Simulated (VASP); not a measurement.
B: single point with BLYP

B:

```xyz
3
Lattice="2.8861 0.0000 0.0000 -1.4431 2.4994 0.0000 0.0000 0.0000 2.8992" Properties=species:S:1:pos:R:3 pbc="T T T"
B     1.4431    2.4994    0.0000
B     0.0000    1.6663    1.4496
B     1.4431    0.8331    1.4496
```

This isn't the form of B at room conditions, which is rhombohedral.

| Quantity | Value |
| --- | --- |
| Program | VASP 6.6.1 |
| Task | single point |
| Functional | BLYP |
| Potentials or basis | VASP PAW PBE potentials, release 64 (B) |
| Cutoff | 500 eV |
| k mesh | 14 × 14 × 12 |
| Occupations | fermi-dirac, width 0.1 eV |
| Spin | no spin polarisation |
| Dipole correction | no |
| Further INCAR settings | ALGO = Normal; EDIFF = 1e-06; NBANDS = 12 |

- Pressure: 0.0 GPa
- Band gap on the k mesh: zero (an odd number of electrons rules out a gap without spin polarisation)

Stress tensor (GPa, compression positive):
```
 0.25  0.00  0.00
 0.00  0.25  0.00
 0.00  0.00 -0.43
```

Levels at points of the mesh, in eV from the Fermi level:
```
           k point  band 2  band 3  band 4  band 5  band 6  band 7
(0.00, 0.00, 0.00)   -4.21   -0.92   -0.92    1.16    1.16    1.60
(0.50, 0.00, 0.00)  -11.41   -5.07    0.97    1.40    1.51    4.47
(0.00, 0.00, 0.50)  -11.67   -0.21   -0.21    3.72    3.72    6.89
(0.50, 0.00, 0.50)   -8.34   -7.01   -6.04   -3.12    1.64    3.91
```

Wall time 21 s on 1 thread of Intel Xeon 8481C, with other jobs on the host, peak memory 0.15 GiB.

Caveat: the PAW data sets were made with another functional, which shifts forces and pressure a little; an odd number of electrons without spin polarisation forces a metal; a magnetic or distorted state may lie lower.
